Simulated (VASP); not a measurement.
# Ba: single point with LDA

The system is Ba.

```
Ba
1.0
     4.42811    0.00000    0.00000
     0.00000    4.42811    0.00000
     0.00000    0.00000    4.42811
Ba
1
Direct
  0.50000 0.50000 0.50000
```

```json
{"Program": "VASP 6.6.1", "Task": "single point", "Functional": "LDA", "Potentials or basis": "VASP PAW LDA potentials, release 64 (Ba_sv)", "Cutoff": "500 eV", "k mesh": "5 × 5 × 5", "Occupations": "fermi-dirac, width 0.1 eV", "Spin": "no spin polarisation"}
```

```
Pressure : -1.9 GPa
```

Levels at points of the mesh, in eV from the Fermi level:
| k point | band 3 | band 4 | band 5 | band 6 | band 7 | band 8 |
| --- | --- | --- | --- | --- | --- | --- |
| (0.00, 0.00, 0.00) | -14.54 | -14.54 | -2.44 | 0.10 | 0.10 | 3.42 |

Wall time 6.9 s on 1 thread of Intel(R) Xeon(R) Platinum 8488C (Sapphire Rapids) (shared host), peak memory 0.15 GiB.

Caveat: spin-orbit coupling is left out, which moves the levels of the heavy elements.
